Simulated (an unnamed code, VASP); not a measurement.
**Two plane-wave programs on C**

```
C
1.0
     2.49214    0.00000    0.00000
    -1.24607    2.15826    0.00000
     0.00000    0.00000   12.90640
C
12
Direct
  0.00000 0.00000 0.18686
  0.00000 0.00000 0.68686
  0.00000 0.00000 0.31314
  0.00000 0.00000 0.81314
  0.33333 0.66667 0.52077
  0.66667 0.33333 0.02077
  0.33333 0.66667 0.97923
  0.66667 0.33333 0.47923
  0.33333 0.66667 0.64506
  0.66667 0.33333 0.14506
  0.33333 0.66667 0.85494
  0.66667 0.33333 0.35494
```

Alike in both runs: task single point; functional LDA; k mesh 12 × 12 × 2; occupations gaussian, width 0.05 eV; no spin polarisation.

|  | VASP | unnamed code |
| --- | --- | --- |
| version | VASP 6.6.1 | unnamed code |
| potentials or method | VASP PAW LDA potentials, release 64 (C), cutoff 520 eV | scalar-relativistic, plane waves, PAW |
| valence electrons in the cell | 48 | 48 |

VASP gave:

| Quantity | Value |
| --- | --- |
| gap on the k mesh at the Fermi level (eV) | 4.21 |
| least direct gap on the mesh (eV) | 4.21 |
| pressure (GPa) | -18.2 |
| traceless stress, the component that is largest in VASP (GPa) | -35.14 |
| rms of the force components (eV/Å) | 0.054 |

Question: What did the unnamed code give for the same quantities?

Answer: gap on the k mesh at the Fermi level (eV): 4.21; least direct gap on the mesh (eV): 4.21; pressure (GPa): -19.7; traceless stress, the component that is largest in VASP (GPa): -34.96; rms of the force components (eV/Å): 0.064.

LDA's correlation is that of Perdew and Zunger in VASP and of Perdew and Wang (1992) in the unnamed code. Atom by atom the forces differ by 0.011 eV/Å (rms over components).

Cost of the runs:

|  | VASP | unnamed code |
| --- | --- | --- |
| wall time | not given | 7.1 s |
| run on | 1 core | 2 threads |
| processor | Intel Xeon 6975P-C (Granite Rapids) | Arm Neoverse N1 |
| launch command | `mpirun -np 1 vasp_std > vasp.out` | `dft run input.yaml --threads 2 --pin off --max-ram 4096MiB --backend cpu --events-out ev --progress --plain --runs-dir out` |

Each time is that of a single run on a host shared with other jobs, which can slow it. A run may also have computed things that aren't shown. The unnamed code was a development build.
